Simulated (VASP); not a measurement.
# Cd2S5 (F-43m) in VASP: notebook

Runs on Cd2S5. Level: PBE. Tasks: single point.

All numbers are computed with VASP 6.6.1; they aren't measurements. Logs are shortened: lines on timing, memory, paths and dates and some standing lists are left out, and cuts for length are marked.

### 1 The cell of the first run

It takes space group F-43m (No. 216, cubic). The conventional cell has a = 8.997 Å, b = 8.997 Å, c = 8.997 Å, α = 90.00°, β = 90.00°, γ = 90.00°. Within 4.9 Å of Cd (site symmetry -43m) lie 18 S at 3.72 to 4.50 Å and 4 Cd at 3.90 Å. Cd (site symmetry -43m) has 16 S at 3.74 to 3.90 Å and 4 Cd at 3.90 Å within 4.9 Å. Within 2.7 Å of S (site symmetry 3m) lie 1 S at 2.02 Å. S (site symmetry -43m) has 4 S at 2.02 Å within 2.7 Å.

The cell was generated, and may not be a known phase.

### 2 Single point, PBE

INCAR

```
SYSTEM = Cd2S5
  ALGO = Normal
  EDIFF = 1E-6
  ENCUT = 500
  GGA = PE
  GGA_COMPAT = .FALSE.
  ISIF = 2
  ISMEAR = 0
  LASPH = .TRUE.
  LCHARG = .FALSE.
  LREAL = .FALSE.
  LWAVE = .FALSE.
  NBANDS = 36
  NELM = 120
  PREC = Accurate
  SIGMA = 0.2
```

KPOINTS

```
k-points
0
G
  3 3 3
  0 0 0
```

POSCAR

```
Cd2S5
1.0
    0.0000000000      4.4983635149      4.4983635149
    4.4983635149      0.0000000000      4.4983635149
    4.4983635149      4.4983635149      0.0000000000
Cd S
2 5
Direct
    0.0000000000      0.0000000000      0.0000000000
    0.2500000000      0.2500000000      0.2500000000
    0.6294232874      0.6294232874      0.6294232874
    0.6294232874      0.6294232874      0.1117301378
    0.6294232874      0.1117301378      0.6294232874
    0.1117301378      0.6294232874      0.6294232874
    0.5000000000      0.5000000000      0.5000000000
```

Potentials or basis: VASP PAW PBE potentials, release 64 (Cd, S).

Started as:

```console
$ cat potpaw_PBE.64/Cd/POTCAR potpaw_PBE.64/S/POTCAR > POTCAR
$ mpirun -np 1 vasp_std > vasp.out
```

OUTCAR:

```text
SYSTEM = Cd2S5
   EDIFF = 1E-6
   ENCUT = 500
   GGA = PE
   ISIF = 2
   ISMEAR = 0
   LASPH = .TRUE.
   LREAL = .FALSE.
   NELM = 120
   PREC = Accurate

 ion  position               nearest neighbor table
   1  0.000  0.000  0.000-
   2  0.250  0.250  0.250-
   3  0.629  0.629  0.629-   7 2.02
   4  0.629  0.629  0.112-   7 2.02
   5  0.629  0.112  0.629-   7 2.02
   6  0.112  0.629  0.629-   7 2.02
   7  0.500  0.500  0.500-   4 2.02   5 2.02   6 2.02   3 2.02

  LATTYP: Found a face centered cubic cell.
 ALAT       =     8.9967270298

  Lattice vectors:

 A1 = (   0.0000000000,   4.4983635149,   4.4983635149)
 A2 = (   4.4983635149,   0.0000000000,   4.4983635149)
 A3 = (   4.4983635149,   4.4983635149,   0.0000000000)

Analysis of symmetry for initial positions (statically):
=====================================================================
 Subroutine PRICEL returns:
 Original cell was already a primitive cell.

 Routine SETGRP: Setting up the symmetry group for a
 face centered cubic supercell.

 Subroutine GETGRP returns: Found 24 space group operations
 (whereof 24 operations were pure point group operations)
 out of a pool of 48 trial point group operations.

The static configuration has the point symmetry T_d .

Analysis of symmetry for dynamics (positions and initial velocities):
=====================================================================
 Subroutine PRICEL returns:
 Original cell was already a primitive cell.

 Routine SETGRP: Setting up the symmetry group for a
 face centered cubic supercell.

 Subroutine GETGRP returns: Found 24 space group operations
 (whereof 24 operations were pure point group operations)
 out of a pool of 48 trial point group operations.

The dynamic configuration has the point symmetry T_d .

 Subroutine INISYM returns: Found 24 space group operations
 (whereof 24 operations are pure point group operations),
 and found     1 'primitive' translations

----------------------------------------------------------------------------------------

                                     Primitive cell
[... 78 lines left out ...]
   ENCUT  =  500.0 eV  36.75 Ry    6.06 a.u.  11.60 11.60 11.60*2*pi/ulx,y,z
   NELM   =    120;   NELMIN=  2; NELMDL= -5     # of ELM steps
   EDIFF  = 0.1E-05   stopping-criterion for ELM
   LREAL  =      F    real-space projection
   EDIFFG = 0.1E-04   stopping-criterion for IOM
   NSW    =      0    number of steps for IOM
   IBRION =     -1    ionic relax: 0-MD 1-quasi-New 2-CG
   NFREE  =      0    steps in history (QN), initial steepest desc. (CG)
   ISIF   =      2    stress and relaxation
   ISYM   =      2    0-nonsym 1-usesym 2-fastsym
   POTIM  = 0.5000    time-step for ionic-motion
   TEBEG  =    0.0;   TEEND  =   0.0 temperature during run
   PSTRESS=    0.0 pullay stress
   NELECT =      54.0000    total number of electrons
   NUPDOWN=      -1.0000    fix difference up-down
   EMIN   =  10.00;   EMAX   =-10.00  energy-range for DOS
   EFERMI =   0.00;   METHOD = LEGACY
   ISMEAR =     0;   SIGMA  =   0.20  broadening in eV -4-tet -1-fermi 0-gaus
   EFERMI_NEDOS =   21; number of points for ismear=-14 and -15
   IALGO  =     38    algorithm
   IMIX   =      4    mixing-type and parameters
     AMIX     =   0.40;   BMIX     =  1.00
     AMIX_MAG =   1.60;   BMIX_MAG =  1.00
  volume/ion in A,a.u.               =      26.01       175.51
  Fermi-wavevector in a.u.,A,eV,Ry     =   1.091796  2.063195 16.218399  1.192019
  Thomas-Fermi vector in A             =   2.228049
   LORBIT       =      0    0 simple, 1 ext, 2 COOP (PROOUT), +10 PAW based schemes
   GGA     = PE    functional components
   LHFCALC =     F    Hartree Fock is set to
   AEXX    =    0.0000 exact exchange contribution
   IVDW    =     0    specifies the selected vdW correction
   LEPSILON=     F    determine dielectric tensor
   LRPA    =     F    only Hartree local field effects (RPA)
 non-spin polarized calculation
 Gauss-broadening in eV      SIGMA  =   0.20
  energy-cutoff  :      500.00
  volume of cell :      182.05
 maximum number of plane-waves:      4648
 NGX is ok and might be reduce to    48

 number of electron      53.9999984 magnetization

 Free energy of the ion-electron system (eV)
  ---------------------------------------------------
  ext. energy  EPLUGINS =         0.00000000
  ---------------------------------------------------
  free energy    TOTEN  =       -18.17863489 eV

  energy without entropy =      -18.00728631  energy(sigma->0) =      -18.09296060

 E-fermi :   1.8452     XC(G=0):  -8.8903

 val. band max:        1.8270345505   @ k =  -0.3333   0.3333   0.0000
 cond. band min:       1.9842724272   @ k =   0.3333   0.3333   0.0000
 fundamental gap:      0.1572378767
 Fermi energy:         1.8451573259

 k-point     1 :       0.0000    0.0000    0.0000
  band No.  band energies     occupation
      1     -16.1043      2.00000
      2     -10.8800      2.00000
      3     -10.8800      2.00000
      4     -10.8800      2.00000
      5      -8.6885      2.00000
      6      -5.7063      2.00000
[... 145 lines left out ...]
     35       6.7908      0.00000
     36       7.7043      0.00000

------------------------ aborting loop because EDIFF is reached ----------------------------------------

  FORCE on cell =-STRESS in cart. coord.  units (eV):
  Direction    XX          YY          ZZ          XY          YZ          ZX
  --------------------------------------------------------------------------------------
  -------------------------------------------------------------------------------------
  Total       -0.3489939     -0.3489939     -0.3489939      0.0000000      0.0000000     -0.0000000
  in kB       -3.0713889     -3.0713889     -3.0713889      0.0000000      0.0000000     -0.0000000
  external PRESSURE =      -3.0713889 kB  Pullay stress =       0.0000000 kB

 VOLUME and BASIS-vectors are now :
 -----------------------------------------------------------------------------
  energy-cutoff  :      500.00
  volume of cell :      182.05
      direct lattice vectors                 reciprocal lattice vectors
     0.000000000  4.498363515  4.498363515    -0.111151533  0.111151533  0.111151533
     4.498363515  0.000000000  4.498363515     0.111151533 -0.111151533  0.111151533
     4.498363515  4.498363515  0.000000000     0.111151533  0.111151533 -0.111151533

 POSITION                                       TOTAL-FORCE (eV/Angst)
 -----------------------------------------------------------------------------------
      0.00000      0.00000      0.00000         0.000000     -0.000000      0.000000
      2.24918      2.24918      2.24918         0.000000     -0.000000      0.000000
      5.66275      5.66275      5.66275        -0.132627     -0.132627     -0.132627
      3.33398      3.33398      5.66275         0.132627      0.132627     -0.132627
      3.33398      5.66275      3.33398         0.132627     -0.132627      0.132627
      5.66275      3.33398      3.33398        -0.132627      0.132627      0.132627
      4.49836      4.49836      4.49836         0.000000      0.000000      0.000000
 -----------------------------------------------------------------------------------
    total drift:                               -0.000000     -0.000000     -0.000000

  FREE ENERGIE OF THE ION-ELECTRON SYSTEM (eV)
  ---------------------------------------------------
  free  energy   TOTEN  =       -18.1786348902 eV

  energy  without entropy=      -18.0072863117  energy(sigma->0) =      -18.09296060
```

stdout:

```text
POSCAR found type information on POSCAR CdS
 POSCAR found :  2 types and       7 ions
 scaLAPACK will be used
 LDA part: xc-table for (Slater+PW92), standard interpolation
 POSCAR, INCAR and KPOINTS ok, starting setup
 FFT: planning ... GRIDC
 FFT: planning ... GRID_SOFT
 FFT: planning ... GRID
 WAVECAR not read
 entering main loop
```

It took 72 s on 1 thread of Intel Xeon (Emerald Rapids), shared host; peak memory 0.31 GiB.

Results:

```yaml
Free_energy: -18.1786 eV
Pressure: -0.3 GPa
Largest_force: 0.230 eV/Å
Band_gap_on_the_k_mesh: zero (bands 27 and 28 overlap by 0.21 eV)
```

Forces on the atoms (eV/Å):
```
Cd   0.000  0.000  0.000
Cd   0.000  0.000  0.000
S   -0.133 -0.133 -0.133
S    0.133  0.133 -0.133
S    0.133 -0.133  0.133
S   -0.133  0.133  0.133
S    0.000  0.000  0.000
```

Levels at points of the mesh, in eV from the Fermi level:
| k point | band 23 | band 24 | band 25 | band 26 | band 27 | band 28 | band 29 | band 30 | band 31 | band 32 |
| --- | --- | --- | --- | --- | --- | --- | --- | --- | --- | --- |
| (0.00, 0.00, 0.00) | -1.44 | -1.44 | 0.19 | 0.19 | 0.19 | 0.19 | 0.93 | 2.16 | 2.16 | 2.16 |

Caveat: the k points lie up to 0.40 Å⁻¹ apart; semilocal functionals underestimate gaps, and a narrow one can read as zero.

### 3 Single point, PBE

This run uses another cell than the first one, of 42.16 Å³/atom.

INCAR

```
PREC = Accurate
ENCUT = 500
EDIFF = 1E-6
ISMEAR = 0
SIGMA = 0.2
LREAL = F
LASPH = T
NELM = 120
ALGO = Normal
ISIF = 2
LWAVE = F
LCHARG = T
GGA = PE
LELF = T
LVHAR = T
NBANDS = 36
GGA_COMPAT = F
```

KPOINTS

```
Automatic mesh
0
Gamma
  3 3 3
```

POSCAR

```
Cd2S5
1.0
    0.0000000000      5.2842291265      5.2842291265
    5.2842291265      0.0000000000      5.2842291265
    5.2842291265      5.2842291265      0.0000000000
Cd S
2 5
Direct
    0.5000000000      0.5000000000      0.5000000000
    0.0000000000      0.0000000000      0.0000000000
    0.6379425023      0.6379425023      0.6379425023
    0.6379425023      0.6379425023      0.0861724931
    0.6379425023      0.0861724931      0.6379425023
    0.0861724931      0.6379425023      0.6379425023
    0.7500000000      0.7500000000      0.7500000000
```

Potentials or basis: VASP PAW PBE potentials, release 64 (Cd, S).

Started as:

```console
$ cat potpaw_PBE.64/Cd/POTCAR potpaw_PBE.64/S/POTCAR > POTCAR
$ mpirun -np 1 vasp_std > vasp.out
```

OUTCAR:

```text
PREC = Accurate
   ENCUT = 500
   EDIFF = 1E-6
   ISMEAR = 0
   LREAL = F
   LASPH = T
   NELM = 120
   ISIF = 2
   GGA = PE

 ion  position               nearest neighbor table
   1  0.500  0.500  0.500-   3 2.53   4 2.53   5 2.53   6 2.53
   2  0.000  0.000  0.000-
   3  0.638  0.638  0.638-   7 2.05   1 2.53
   4  0.638  0.638  0.086-   7 2.05   1 2.53
   5  0.638  0.086  0.638-   7 2.05   1 2.53
   6  0.086  0.638  0.638-   7 2.05   1 2.53
   7  0.750  0.750  0.750-   3 2.05   4 2.05   5 2.05   6 2.05

  LATTYP: Found a face centered cubic cell.
 ALAT       =    10.5684582530

  Lattice vectors:

 A1 = (   0.0000000000,   5.2842291265,   5.2842291265)
 A2 = (   5.2842291265,   0.0000000000,   5.2842291265)
 A3 = (   5.2842291265,   5.2842291265,   0.0000000000)

Analysis of symmetry for initial positions (statically):
=====================================================================
 Subroutine PRICEL returns:
 Original cell was already a primitive cell.

 Routine SETGRP: Setting up the symmetry group for a
 face centered cubic supercell.

 Subroutine GETGRP returns: Found 24 space group operations
 (whereof 24 operations were pure point group operations)
 out of a pool of 48 trial point group operations.

The static configuration has the point symmetry T_d .

Analysis of symmetry for dynamics (positions and initial velocities):
=====================================================================
 Subroutine PRICEL returns:
 Original cell was already a primitive cell.

 Routine SETGRP: Setting up the symmetry group for a
 face centered cubic supercell.

 Subroutine GETGRP returns: Found 24 space group operations
 (whereof 24 operations were pure point group operations)
 out of a pool of 48 trial point group operations.

The dynamic configuration has the point symmetry T_d .

 Subroutine INISYM returns: Found 24 space group operations
 (whereof 24 operations are pure point group operations),
 and found     1 'primitive' translations

----------------------------------------------------------------------------------------

                                     Primitive cell

  volume of cell :     295.1039

  direct lattice vectors                    reciprocal lattice vectors
     0.000000000  5.284229126  5.284229126    -0.094621181  0.094621181  0.094621181
     5.284229126  0.000000000  5.284229126     0.094621181 -0.094621181  0.094621181
     5.284229126  5.284229126  0.000000000     0.094621181  0.094621181 -0.094621181

  length of vectors
     7.473028497  7.473028497  7.473028497     0.163888693  0.163888693  0.163888693

  position of ions in fractional coordinates (direct lattice)
     0.500000000  0.500000000  0.500000000
     0.000000000  0.000000000  0.000000000
     0.637942502  0.637942502  0.637942502
     0.637942502  0.637942502  0.086172493
     0.637942502  0.086172493  0.637942502
     0.086172493  0.637942502  0.637942502
     0.750000000  0.750000000  0.750000000

  ion indices of the primitive-cell ions
   primitive index   ion index
                 1           1
                 2           2
                 3           3
                 4           4
[... 26 lines left out ...]
 ===========================================

 Found      4 irreducible k-points:

 Following reciprocal coordinates:
            Coordinates               Weight
  0.000000  0.000000  0.000000      1.000000
  0.333333  0.000000  0.000000      8.000000
  0.333333  0.333333  0.000000      6.000000
 -0.333333  0.333333  0.000000     12.000000
   k-points           NKPTS =      4   k-points in BZ     NKDIM =      4   number of bands    NBANDS=     36
   number of dos      NEDOS =    301   number of ions     NIONS =      7
   total plane-waves  NPLWV = 175616
   dimension x,y,z NGX =    56 NGY =   56 NGZ =   56
   dimension x,y,z NGXF=   112 NGYF=  112 NGZF=  112
   ions per type =               2   5
   NGX,Y,Z   is equivalent  to a cutoff of  12.46, 12.46, 12.46 a.u.
   NGXF,Y,Z  is equivalent  to a cutoff of  24.92, 24.92, 24.92 a.u.
 SYSTEM =  unknown system
   PREC   = accura    normal or accurate (medium, high low for compatibility)
   ISTART =      0    job   : 0-new  1-cont  2-samecut
   ICHARG =      2    charge: 1-file 2-atom 10-const
   ISPIN  =      1    spin polarized calculation?
   LNONCOLLINEAR =      F non collinear calculations
   LSORBIT =      F    spin-orbit coupling
   LASPH  =      T    aspherical Exc in radial PAW
   ENCUT  =  500.0 eV  36.75 Ry    6.06 a.u.  13.63 13.63 13.63*2*pi/ulx,y,z
   NELM   =    120;   NELMIN=  2; NELMDL= -5     # of ELM steps
   EDIFF  = 0.1E-05   stopping-criterion for ELM
   LREAL  =      F    real-space projection
   EDIFFG = 0.1E-04   stopping-criterion for IOM
   NSW    =      0    number of steps for IOM
   IBRION =     -1    ionic relax: 0-MD 1-quasi-New 2-CG
   NFREE  =      0    steps in history (QN), initial steepest desc. (CG)
   ISIF   =      2    stress and relaxation
   ISYM   =      2    0-nonsym 1-usesym 2-fastsym
   POTIM  = 0.5000    time-step for ionic-motion
   TEBEG  =    0.0;   TEEND  =   0.0 temperature during run
   PSTRESS=    0.0 pullay stress
   NELECT =      54.0000    total number of electrons
   NUPDOWN=      -1.0000    fix difference up-down
   EMIN   =  10.00;   EMAX   =-10.00  energy-range for DOS
   EFERMI =   0.00;   METHOD = LEGACY
   ISMEAR =     0;   SIGMA  =   0.20  broadening in eV -4-tet -1-fermi 0-gaus
   EFERMI_NEDOS =   21; number of points for ismear=-14 and -15
   IALGO  =     38    algorithm
   IMIX   =      4    mixing-type and parameters
     AMIX     =   0.40;   BMIX     =  1.00
     AMIX_MAG =   1.60;   BMIX_MAG =  1.00
  volume/ion in A,a.u.               =      42.16       284.49
  Fermi-wavevector in a.u.,A,eV,Ry     =   0.929425  1.756359 11.753137  0.863831
  Thomas-Fermi vector in A             =   2.055707
   LORBIT       =      0    0 simple, 1 ext, 2 COOP (PROOUT), +10 PAW based schemes
   GGA     = PE    functional components
   LHFCALC =     F    Hartree Fock is set to
   AEXX    =    0.0000 exact exchange contribution
   IVDW    =     0    specifies the selected vdW correction
   LEPSILON=     F    determine dielectric tensor
   LRPA    =     F    only Hartree local field effects (RPA)
 non-spin polarized calculation
 Gauss-broadening in eV      SIGMA  =   0.20
  energy-cutoff  :      500.00
  volume of cell :      295.10
 maximum number of plane-waves:      7583
 NGX is ok and might be reduce to    54

 number of electron      53.9999984 magnetization

 Free energy of the ion-electron system (eV)
  ---------------------------------------------------
  ext. energy  EPLUGINS =         0.00000000
  ---------------------------------------------------
  free energy    TOTEN  =       -17.98602264 eV

  energy without entropy =      -17.85575207  energy(sigma->0) =      -17.92088736

 E-fermi :  -1.3862     XC(G=0):  -6.3657

 val. band max:       -1.4715440180   @ k =  -0.3333   0.3333   0.0000
 cond. band min:      -0.9348394260   @ k =   0.3333   0.3333   0.0000
 fundamental gap:      0.5367045920
 Fermi energy:        -1.3862472462

 k-point     1 :       0.0000    0.0000    0.0000
  band No.  band energies     occupation
      1     -18.6241      2.00000
      2     -13.7743      2.00000
      3     -13.7743      2.00000
      4     -13.7743      2.00000
      5     -11.1404      2.00000
      6      -9.8976      2.00000
[... 145 lines left out ...]
     35       3.9843      0.00000
     36       4.7231      0.00000

------------------------ aborting loop because EDIFF is reached ----------------------------------------

  FORCE on cell =-STRESS in cart. coord.  units (eV):
  Direction    XX          YY          ZZ          XY          YZ          ZX
  --------------------------------------------------------------------------------------
  -------------------------------------------------------------------------------------
  Total        0.3625298      0.3625298      0.3625298     -0.0000000      0.0000000     -0.0000000
  in kB        1.9682463      1.9682463      1.9682463     -0.0000000      0.0000000     -0.0000000
  external PRESSURE =       1.9682463 kB  Pullay stress =       0.0000000 kB

 VOLUME and BASIS-vectors are now :
 -----------------------------------------------------------------------------
  energy-cutoff  :      500.00
  volume of cell :      295.10
      direct lattice vectors                 reciprocal lattice vectors
     0.000000000  5.284229126  5.284229126    -0.094621181  0.094621181  0.094621181
     5.284229126  0.000000000  5.284229126     0.094621181 -0.094621181  0.094621181
     5.284229126  5.284229126  0.000000000     0.094621181  0.094621181 -0.094621181

 POSITION                                       TOTAL-FORCE (eV/Angst)
 -----------------------------------------------------------------------------------
      5.28423      5.28423      5.28423        -0.000000     -0.000000     -0.000000
      0.00000      0.00000      0.00000        -0.000000     -0.000000     -0.000000
      6.74207      6.74207      6.74207         0.063302      0.063302      0.063302
      3.82639      3.82639      6.74207        -0.063302     -0.063302      0.063302
      3.82639      6.74207      3.82639        -0.063302      0.063302     -0.063302
      6.74207      3.82639      3.82639         0.063302     -0.063302     -0.063302
      7.92634      7.92634      7.92634        -0.000000     -0.000000     -0.000000
 -----------------------------------------------------------------------------------
    total drift:                                0.000001      0.000001      0.000001

  FREE ENERGIE OF THE ION-ELECTRON SYSTEM (eV)
  ---------------------------------------------------
  free  energy   TOTEN  =       -17.9860226449 eV

  energy  without entropy=      -17.8557520749  energy(sigma->0) =      -17.92088736
```

Run time: 55 s. Hardware: 1 thread of Intel Xeon 8481C, shared host; peak memory 0.43 GiB.

What came out:

```
Free energy            : -17.9860 eV
Pressure               : 0.2 GPa
Largest force          : 0.110 eV/Å
Band gap on the k mesh : zero (bands 27 and 28 overlap by 0.01 eV)
```

Forces on the atoms (eV/Å):
```
Cd   0.000  0.000  0.000
Cd   0.000  0.000  0.000
S    0.063  0.063  0.063
S   -0.063 -0.063  0.063
S   -0.063  0.063 -0.063
S    0.063 -0.063 -0.063
S    0.000  0.000  0.000
```

Caveat: semilocal functionals underestimate gaps, and a narrow one can read as zero.

The gap in the log of VASP goes by the Fermi energy; the results here count the filled bands.